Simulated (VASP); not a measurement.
# BeCd3S4 (P-43m) in VASP: single point with PBE

Aim: the single point of BeCd3S4 with PBE.

All numbers are computed with VASP 6.6.1; they aren't measurements. Logs are shortened: lines on timing, memory, paths and dates and some standing lists are left out, and cuts for length are marked.

### 1 The cell of the first run

Symmetry: P-43m, No. 215, cubic system. The conventional cell has a = 5.641 Å, b = 5.641 Å, c = 5.641 Å, α = 90.00°, β = 90.00°, γ = 90.00°. Be (site symmetry -43m) has 4 S at 2.15 Å within 2.8 Å. Cd (site symmetry -42m) has 4 S at 2.55 Å within 3.4 Å. S (site symmetry 3m) has 1 Be at 2.15 Å and 3 Cd at 2.55 Å within 2.8 Å.

### 2 Single point, PBE

INCAR

```
SYSTEM = BeCd3S4
PREC = Accurate
ENCUT = 600
EDIFF = 1E-6
ISMEAR = 0
SIGMA = 0.15
LREAL = .FALSE.
LASPH = .TRUE.
NELM = 120
ALGO = Normal
ISIF = 2
LWAVE = .FALSE.
LCHARG = .FALSE.
GGA = PE
NBANDS = 41
GGA_COMPAT = .FALSE.
```

KPOINTS

```
Automatic mesh
0
G
  2 2 2
  0 0 0
```

POSCAR

```
BeCd3S4
1.0
    5.6408610521      0.0000000000      0.0000000000
    0.0000000000      5.6408610521      0.0000000000
    0.0000000000      0.0000000000      5.6408610521
Be Cd S
1 3 4
Direct
    0.0000000000      0.0000000000      0.0000000000
    0.5000000000      0.0000000000      0.5000000000
    0.0000000000      0.5000000000      0.5000000000
    0.5000000000      0.5000000000      0.0000000000
    0.7797085840      0.7797085840      0.2202914160
    0.7797085840      0.2202914160      0.7797085840
    0.2202914160      0.7797085840      0.7797085840
    0.2202914160      0.2202914160      0.2202914160
```

Potentials or basis: VASP PAW PBE potentials, release 64 (Be, Cd, S).

Run with:

```sh
$ cat potpaw_PBE.64/Be/POTCAR potpaw_PBE.64/Cd/POTCAR potpaw_PBE.64/S/POTCAR > POTCAR
$ mpirun -np 1 vasp_std > vasp.out
```

OUTCAR:

```text
SYSTEM = BeCd3S4
   PREC = Accurate
   ENCUT = 600
   EDIFF = 1E-6
   ISMEAR = 0
   LREAL = .FALSE.
   LASPH = .TRUE.
   NELM = 120
   ISIF = 2
   GGA = PE

 ion  position               nearest neighbor table
   1  0.000  0.000  0.000-   5 2.15   6 2.15   7 2.15   8 2.15
   2  0.500  0.000  0.500-   5 2.55   6 2.55   7 2.55   8 2.55
   3  0.000  0.500  0.500-   5 2.55   6 2.55   7 2.55   8 2.55
   4  0.500  0.500  0.000-   5 2.55   6 2.55   7 2.55   8 2.55
   5  0.780  0.780  0.220-   1 2.15   2 2.55   3 2.55   4 2.55
   6  0.780  0.220  0.780-   1 2.15   2 2.55   3 2.55   4 2.55
   7  0.220  0.780  0.780-   1 2.15   2 2.55   3 2.55   4 2.55
   8  0.220  0.220  0.220-   1 2.15   2 2.55   3 2.55   4 2.55

  LATTYP: Found a simple cubic cell.
 ALAT       =     5.6408610521

  Lattice vectors:

 A1 = (   5.6408610521,   0.0000000000,   0.0000000000)
 A2 = (   0.0000000000,   5.6408610521,   0.0000000000)
 A3 = (   0.0000000000,   0.0000000000,   5.6408610521)

Analysis of symmetry for initial positions (statically):
=====================================================================
 Subroutine PRICEL returns:
 Original cell was already a primitive cell.

 Routine SETGRP: Setting up the symmetry group for a
 simple cubic supercell.

 Subroutine GETGRP returns: Found 24 space group operations
 (whereof 24 operations were pure point group operations)
 out of a pool of 48 trial point group operations.

The static configuration has the point symmetry T_d .

Analysis of symmetry for dynamics (positions and initial velocities):
=====================================================================
 Subroutine PRICEL returns:
 Original cell was already a primitive cell.

 Routine SETGRP: Setting up the symmetry group for a
 simple cubic supercell.

 Subroutine GETGRP returns: Found 24 space group operations
 (whereof 24 operations were pure point group operations)
 out of a pool of 48 trial point group operations.

The dynamic configuration has the point symmetry T_d .

 Subroutine INISYM returns: Found 24 space group operations
 (whereof 24 operations are pure point group operations),
 and found     1 'primitive' translations

----------------------------------------------------------------------------------------

                                     Primitive cell

  volume of cell :     179.4883

  direct lattice vectors                    reciprocal lattice vectors
     5.640861052  0.000000000  0.000000000     0.177277900  0.000000000  0.000000000
     0.000000000  5.640861052  0.000000000     0.000000000  0.177277900  0.000000000
     0.000000000  0.000000000  5.640861052     0.000000000  0.000000000  0.177277900

  length of vectors
     5.640861052  5.640861052  5.640861052     0.177277900  0.177277900  0.177277900

  position of ions in fractional coordinates (direct lattice)
     0.000000000  0.000000000  0.000000000
     0.500000000  0.000000000  0.500000000
     0.000000000  0.500000000  0.500000000
     0.500000000  0.500000000  0.000000000
     0.779708584  0.779708584  0.220291416
     0.779708584  0.220291416  0.779708584
     0.220291416  0.779708584  0.779708584
     0.220291416  0.220291416  0.220291416

  ion indices of the primitive-cell ions
   primitive index   ion index
                 1           1
                 2           2
                 3           3
                 4           4
                 5           5
                 6           6
                 7           7
                 8           8

----------------------------------------------------------------------------------------

 KPOINTS: Automatic mesh

Automatic generation of k-mesh.
 Grid dimensions read from file:
 generate k-points for:    2    2    2

 Generating k-lattice:

  Cartesian coordinates                     Fractional coordinates (reciprocal lattice)
     0.088638950  0.000000000  0.000000000     0.500000000  0.000000000  0.000000000
     0.000000000  0.088638950  0.000000000     0.000000000  0.500000000  0.000000000
     0.000000000  0.000000000  0.088638950     0.000000000  0.000000000  0.500000000

  Length of vectors
     0.088638950  0.088638950  0.088638950

  Shift w.r.t. Gamma in fractional coordinates (k-lattice)
     0.000000000  0.000000000  0.000000000

 Subroutine IBZKPT returns following result:
 ===========================================

 Found      4 irreducible k-points:

 Following reciprocal coordinates:
            Coordinates               Weight
  0.000000  0.000000  0.000000      1.000000
  0.500000  0.000000  0.000000      3.000000
  0.500000  0.500000  0.000000      3.000000
  0.500000  0.500000  0.500000      1.000000
   k-points           NKPTS =      4   k-points in BZ     NKDIM =      4   number of bands    NBANDS=     41
   number of dos      NEDOS =    301   number of ions     NIONS =      8
   total plane-waves  NPLWV = 110592
   dimension x,y,z NGX =    48 NGY =   48 NGZ =   48
   dimension x,y,z NGXF=    96 NGYF=   96 NGZF=   96
   ions per type =               1   3   4
   NGX,Y,Z   is equivalent  to a cutoff of  14.15, 14.15, 14.15 a.u.
   NGXF,Y,Z  is equivalent  to a cutoff of  28.29, 28.29, 28.29 a.u.
 SYSTEM =  BeCd3S4
   PREC   = accura    normal or accurate (medium, high low for compatibility)
   ISTART =      0    job   : 0-new  1-cont  2-samecut
   ICHARG =      2    charge: 1-file 2-atom 10-const
   ISPIN  =      1    spin polarized calculation?
   LNONCOLLINEAR =      F non collinear calculations
   LSORBIT =      F    spin-orbit coupling
   LASPH  =      T    aspherical Exc in radial PAW
   ENCUT  =  600.0 eV  44.10 Ry    6.64 a.u.  11.27 11.27 11.27*2*pi/ulx,y,z
   NELM   =    120;   NELMIN=  2; NELMDL= -5     # of ELM steps
   EDIFF  = 0.1E-05   stopping-criterion for ELM
   LREAL  =      F    real-space projection
   EDIFFG = 0.1E-04   stopping-criterion for IOM
   NSW    =      0    number of steps for IOM
   IBRION =     -1    ionic relax: 0-MD 1-quasi-New 2-CG
   NFREE  =      0    steps in history (QN), initial steepest desc. (CG)
   ISIF   =      2    stress and relaxation
   ISYM   =      2    0-nonsym 1-usesym 2-fastsym
   POTIM  = 0.5000    time-step for ionic-motion
   TEBEG  =    0.0;   TEEND  =   0.0 temperature during run
   PSTRESS=    0.0 pullay stress
   NELECT =      62.0000    total number of electrons
   NUPDOWN=      -1.0000    fix difference up-down
   EMIN   =  10.00;   EMAX   =-10.00  energy-range for DOS
   EFERMI =   0.00;   METHOD = LEGACY
   ISMEAR =     0;   SIGMA  =   0.15  broadening in eV -4-tet -1-fermi 0-gaus
   EFERMI_NEDOS =   21; number of points for ismear=-14 and -15
   IALGO  =     38    algorithm
   IMIX   =      4    mixing-type and parameters
     AMIX     =   0.40;   BMIX     =  1.00
     AMIX_MAG =   1.60;   BMIX_MAG =  1.00
  volume/ion in A,a.u.               =      22.44       151.41
  Fermi-wavevector in a.u.,A,eV,Ry     =   1.148665  2.170662 17.951947  1.319431
  Thomas-Fermi vector in A             =   2.285339
   LORBIT       =      0    0 simple, 1 ext, 2 COOP (PROOUT), +10 PAW based schemes
   GGA     = PE    functional components
   LHFCALC =     F    Hartree Fock is set to
   AEXX    =    0.0000 exact exchange contribution
   IVDW    =     0    specifies the selected vdW correction
   LEPSILON=     F    determine dielectric tensor
   LRPA    =     F    only Hartree local field effects (RPA)
 non-spin polarized calculation
 Gauss-broadening in eV      SIGMA  =   0.15
  energy-cutoff  :      600.00
  volume of cell :      179.49
 maximum number of plane-waves:      6031
 NGX is ok and might be reduce to    48

 number of electron      62.0000011 magnetization

 Free energy of the ion-electron system (eV)
  ---------------------------------------------------
  ext. energy  EPLUGINS =         0.00000000
  ---------------------------------------------------
  free energy    TOTEN  =       -27.87887147 eV

  energy without entropy =      -27.87887147  energy(sigma->0) =      -27.87887147

 E-fermi :   2.3326     XC(G=0):  -9.2297

 val. band max:        1.6424075507   @ k =   0.5000   0.5000   0.0000
 cond. band min:       3.2902372556   @ k =   0.0000   0.0000   0.0000
 fundamental gap:      1.6478297049
 Fermi energy:         2.3326259446

 k-point     1 :       0.0000    0.0000    0.0000
  band No.  band energies     occupation
      1     -10.8119      2.00000
      2      -9.8938      2.00000
      3      -9.8938      2.00000
      4      -9.8938      2.00000
      5      -5.8941      2.00000
      6      -5.8941      2.00000
[... 33 lines left out ...]
     40       8.2131      0.00000
     41       8.2131      0.00000

 k-point     2 :       0.5000    0.0000    0.0000
  band No.  band energies     occupation
      1     -10.5414      2.00000
      2     -10.1952      2.00000
      3      -9.8973      2.00000
      4      -9.8973      2.00000
      5      -5.9222      2.00000
      6      -5.8879      2.00000
[... 33 lines left out ...]
     40       8.6255      0.00000
     41       9.0986      0.00000

 k-point     3 :       0.5000    0.5000    0.0000
  band No.  band energies     occupation
      1     -10.3888      2.00000
      2     -10.0612      2.00000
      3     -10.0612      2.00000
      4     -10.0130      2.00000
      5      -5.8493      2.00000
      6      -5.8208      2.00000
[... 33 lines left out ...]
     40       8.7017      0.00000
     41       8.7594      0.00000

 k-point     4 :       0.5000    0.5000    0.5000
  band No.  band energies     occupation
      1     -10.3609      2.00000
      2     -10.0401      2.00000
      3     -10.0401      2.00000
      4     -10.0401      2.00000
      5      -5.8409      2.00000
      6      -5.8409      2.00000
[... 33 lines left out ...]
     40       8.4863      0.00000
     41       9.4324      0.00000

------------------------ aborting loop because EDIFF is reached ----------------------------------------

  FORCE on cell =-STRESS in cart. coord.  units (eV):
  Direction    XX          YY          ZZ          XY          YZ          ZX
  --------------------------------------------------------------------------------------
  -------------------------------------------------------------------------------------
  Total        0.7605974      0.7605974      0.7605974     -0.0000000      0.0000000      0.0000000
  in kB        6.7893658      6.7893658      6.7893658     -0.0000000      0.0000000      0.0000000
  external PRESSURE =       6.7893658 kB  Pullay stress =       0.0000000 kB

 VOLUME and BASIS-vectors are now :
 -----------------------------------------------------------------------------
  energy-cutoff  :      600.00
  volume of cell :      179.49
      direct lattice vectors                 reciprocal lattice vectors
     5.640861052  0.000000000  0.000000000     0.177277900  0.000000000  0.000000000
     0.000000000  5.640861052  0.000000000     0.000000000  0.177277900  0.000000000
     0.000000000  0.000000000  5.640861052     0.000000000  0.000000000  0.177277900

 POSITION                                       TOTAL-FORCE (eV/Angst)
 -----------------------------------------------------------------------------------
      0.00000      0.00000      0.00000         0.000000      0.000000      0.000000
      2.82043      0.00000      2.82043         0.000000      0.000000     -0.000000
      0.00000      2.82043      2.82043         0.000000      0.000000     -0.000000
      2.82043      2.82043      0.00000        -0.000000      0.000000     -0.000000
      4.39823      4.39823      1.24263        -0.032492     -0.032492      0.032492
      4.39823      1.24263      4.39823        -0.032492      0.032492     -0.032492
      1.24263      4.39823      4.39823         0.032492     -0.032492     -0.032492
      1.24263      1.24263      1.24263         0.032492      0.032492      0.032492
 -----------------------------------------------------------------------------------
    total drift:                                0.000000      0.000000      0.000000

  FREE ENERGIE OF THE ION-ELECTRON SYSTEM (eV)
  ---------------------------------------------------
  free  energy   TOTEN  =       -27.8788714693 eV

  energy  without entropy=      -27.8788714692  energy(sigma->0) =      -27.87887147
```

It took 56 s on 1 thread of Intel Xeon 8481C, shared host; peak memory 0.32 GiB.

Results:

```
Free energy            : -27.8789 eV
Pressure               : 0.7 GPa
Largest force          : 0.056 eV/Å
Band gap on the k mesh : 1.65 eV (least direct gap 1.70 eV)
```

Forces in eV/Å, atoms in the order of the input:
```
Be   0.000  0.000  0.000
Cd   0.000  0.000  0.000
Cd   0.000  0.000  0.000
Cd   0.000  0.000  0.000
S   -0.032 -0.032  0.032
S   -0.032  0.032 -0.032
S    0.032 -0.032 -0.032
S    0.032  0.032  0.032
```

Caveat: the k points lie up to 0.56 Å⁻¹ apart.
